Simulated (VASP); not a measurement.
# NiO in VASP: a series of runs, part 2 of 2

VASP 6.6.1. Earlier steps stand in the parts before.

## (4) Single point, PBE+U, collinear spin, antiferromagnetic start

This run uses another cell than the first one, of 9.60 Å³/atom.

Input file INCAR:

```
SYSTEM = NiO
PREC = Accurate
ENCUT = 600
EDIFF = 1E-6
ISMEAR = 0
SIGMA = 0.05
LREAL = .FALSE.
LASPH = .TRUE.
NELM = 200
ALGO = Normal
ISIF = 2
LWAVE = .FALSE.
LCHARG = .FALSE.
ISPIN = 2
MAGMOM = 1.85 -1.85 0 0
LORBIT = 11
LMAXMIX = 4
LDAU = .TRUE.
LDAUTYPE = 2
LDAUL = 2 -1
LDAUU = 6.2 0
LDAUJ = 0 0
LDAUPRINT = 1
GGA = PE
NBANDS = 28
GGA_COMPAT = .FALSE.
```

Input file KPOINTS:

```
regular mesh
0
G
  10 10 10
  0 0 0
```

Input file POSCAR:

```
NiO
1.0
   -2.1228604664     -2.1228604664      4.2491414864
   -4.2491414864     -2.1228604664      2.1228604664
   -2.1228604664     -4.2491414864      2.1228604664
Ni O
2 2
Direct
    0.0000000000      0.0000000000      0.0000000000
    0.5000000000      0.5000000000      0.5000000000
    1.2499999993     -0.7500000007     -0.7500000007
    1.7500000007     -0.2499999993     -0.2499999993
```

Potentials or basis: VASP PAW PBE potentials, release 64 (Ni, O).

Started as:

```bash
cat potpaw_PBE.64/Ni/POTCAR potpaw_PBE.64/O/POTCAR > POTCAR
mpirun -np 1 vasp_std > vasp.out
```

OUTCAR:

```text
SYSTEM = NiO
   PREC = Accurate
   ENCUT = 600
   EDIFF = 1E-6
   ISMEAR = 0
   LREAL = .FALSE.
   LASPH = .TRUE.
   NELM = 200
   ISIF = 2
   ISPIN = 2
   LORBIT = 11
   GGA = PE

 ion  position               nearest neighbor table
   1  0.000  0.000  0.000-   4 2.13   4 2.13   4 2.13   3 2.13   3 2.13   3 2.13   2 3.00   2 3.00
                             2 3.00   2 3.00   2 3.00   2 3.00
   2  0.500  0.500  0.500-   3 2.13   4 2.13   3 2.13   3 2.13   4 2.13   4 2.13   1 3.00   1 3.00
                             1 3.00   1 3.00   1 3.00   1 3.00
   3  0.250  0.250  0.250-   2 2.13   2 2.13   2 2.13   1 2.13   1 2.13   1 2.13
   4  0.750  0.750  0.750-   2 2.13   2 2.13   2 2.13   1 2.13   1 2.13   1 2.13

  LATTYP: Found a trigonal (rhomboedric) cell.
 ALAT       =     5.2027181829
 COS(alpha) =     0.8329752920

  Lattice vectors:

 A1 = (  -2.1228604664,  -2.1228604664,   4.2491414864)
 A2 = (  -4.2491414864,  -2.1228604664,   2.1228604664)
 A3 = (  -2.1228604664,  -4.2491414864,   2.1228604664)

Analysis of symmetry for initial positions (statically):
=====================================================================
 Subroutine PRICEL returns following result:

  LATTYP: Found a trigonal (rhomboedric) cell.
 ALAT       =     3.0045972460
 COS(alpha) =     0.4991948395
[... 12 lines left out ...]
 Subroutine GETGRP returns: Found 12 space group operations
 (whereof 12 operations were pure point group operations)
 out of a pool of 12 trial point group operations.

The static configuration has the point symmetry D_3d.

Analysis of symmetry for dynamics (positions and initial velocities):
=====================================================================
 Subroutine PRICEL returns following result:

  LATTYP: Found a trigonal (rhomboedric) cell.
 ALAT       =     3.0045972460
 COS(alpha) =     0.4991948395
[... 12 lines left out ...]
 Subroutine GETGRP returns: Found 12 space group operations
 (whereof 12 operations were pure point group operations)
 out of a pool of 12 trial point group operations.

The dynamic configuration has the point symmetry D_3d.

Analysis of structural, dynamic, and magnetic symmetry:
[... 237 lines left out ...]
  free energy    TOTEN  =       -20.43838606 eV

  energy without entropy =      -20.43838606  energy(sigma->0) =      -20.43838606

 E-fermi :   5.9260     XC(G=0): -12.3379

 val. band max:        5.6345086644   @ k =   0.5000   0.5000   0.5000
 cond. band min:       8.6718049364   @ k =   0.0000   0.0000   0.0000
 fundamental gap:      3.0372962720
 Fermi energy:         5.9260076125

 spin component 1

 k-point     1 :       0.0000    0.0000    0.0000
  band No.  band energies     occupation
      1     -12.2177      1.00000
      2     -10.9160      1.00000
      3      -0.9634      1.00000
      4      -0.4538      1.00000
      5      -0.4537      1.00000
      6       1.3808      1.00000
[... 1481 lines left out ...]
     27      24.5837      0.00000
     28      27.0555      0.00000

 [... further k-points ...]

------------------------ aborting loop because EDIFF is reached ----------------------------------------

  FORCE on cell =-STRESS in cart. coord.  units (eV):
  Direction    XX          YY          ZZ          XY          YZ          ZX
  --------------------------------------------------------------------------------------
  -------------------------------------------------------------------------------------
  Total       -1.9727617     -1.9727617     -1.9727617      0.0057624     -0.0057624     -0.0057624
  in kB      -82.2976690    -82.2976690    -82.2976690      0.2403884     -0.2403884     -0.2403884
  external PRESSURE =     -82.2976690 kB  Pullay stress =       0.0000000 kB

 VOLUME and BASIS-vectors are now :
 -----------------------------------------------------------------------------
  energy-cutoff  :      600.00
  volume of cell :       38.41
      direct lattice vectors                 reciprocal lattice vectors
    -2.122860466 -2.122860466  4.249141486     0.117528837  0.117528837  0.352775883
    -4.249141486 -2.122860466  2.122860466    -0.352775883  0.117528837 -0.117528837
    -2.122860466 -4.249141486  2.122860466     0.117528837 -0.352775883 -0.117528837

 POSITION                                       TOTAL-FORCE (eV/Angst)
 -----------------------------------------------------------------------------------
      0.00000      0.00000      0.00000        -0.000000      0.000000      0.000000
     -4.24743     -4.24743      4.24743        -0.000000      0.000000      0.000000
     -2.12372     -2.12372      2.12372         0.000000      0.000000      0.000000
     -6.37115     -6.37115      6.37115        -0.000000     -0.000000     -0.000000
 -----------------------------------------------------------------------------------
    total drift:                               -0.000000     -0.000000      0.000000

  FREE ENERGIE OF THE ION-ELECTRON SYSTEM (eV)
  ---------------------------------------------------
  free  energy   TOTEN  =       -20.4383860602 eV

  energy  without entropy=      -20.4383860602  energy(sigma->0) =      -20.43838606

 total charge

# of ion       s       p       d       tot
------------------------------------------
    1        0.327   0.383   8.199   8.909
    2        0.327   0.383   8.199   8.909
    3        1.547   3.448   0.000   4.994
    4        1.547   3.448   0.000   4.994
--------------------------------------------------
tot          3.747   7.662  16.397  27.806

 magnetization (x)

# of ion       s       p       d       tot
------------------------------------------
    1       -0.001  -0.004   1.764   1.759
    2        0.001   0.004  -1.764  -1.759
    3        0.000   0.000   0.000   0.000
    4        0.000   0.000   0.000   0.000
--------------------------------------------------
tot          0.000   0.000   0.000   0.000
```

stdout:

```text
POSCAR found type information on POSCAR NiO
 POSCAR found :  2 types and       4 ions
 scaLAPACK will be used
 LDA part: xc-table for (Slater+PW92), standard interpolation
 POSCAR, INCAR and KPOINTS ok, starting setup
 FFT: planning ... GRIDC
 FFT: planning ... GRID_SOFT
 FFT: planning ... GRID
 WAVECAR not read
 entering main loop
```

Wall time 22 min (1 thread of Oxide Virtual Turin-like, shared host); peak memory 0.43 GiB.

Results:

* Free energy: -20.4384 eV
* Pressure: -8.2 GPa
* Band gap on the k mesh: 3.04 eV
* Net moment: 0.00 μB per cell
* Site moments: Ni +1.76, -1.76; O +0.00 μB
* Valence electrons inside the program's atomic spheres: Ni 8.91; O 4.99

Levels at points of the mesh, in eV from the valence-band top:
Spin up:
```csv
k point,band 14,band 15,band 16,band 17,band 18,band 19
"(0.00, 0.00, 0.00)",-0.68,-0.68,-0.66,3.04,4.24,4.24
"(0.50, 0.00, 0.00)",-1.66,-1.22,-0.58,4.17,4.19,8.74
"(0.50, 0.50, 0.00)",-1.96,-0.63,-0.52,4.41,4.54,7.16
"(0.50, 0.50, 0.50)",-1.25,0.00,0.00,4.11,4.11,5.74
```
Spin down:
```tsv
k point	band 13	band 14	band 15	band 16	band 17	band 18	band 19	band 20
(0.00, 0.00, 0.00)	-0.70	-0.68	-0.68	-0.66	3.04	4.24	4.24	7.14
(0.50, 0.00, 0.00)	-1.87	-1.66	-1.22	-0.58	4.17	4.19	8.74	9.04
(0.50, 0.50, 0.00)	-1.98	-1.96	-0.63	-0.52	4.41	4.54	7.16	7.49
(0.50, 0.50, 0.50)	-1.25	-1.25	0.00	0.00	4.11	4.11	5.74	5.86
```

Eigenvalues of the final occupation matrices:
```
    site  spin  trace               eigenvalues
site 1 d     1   4.99  0.98 0.98 0.98 1.02 1.02
site 1 d     2   3.23  0.14 0.14 0.98 0.98 0.98
site 2 d     1   3.23  0.14 0.14 0.98 0.98 0.98
site 2 d     2   4.99  0.98 0.98 0.98 1.02 1.02
```

Caveat: the cell stands under tension.
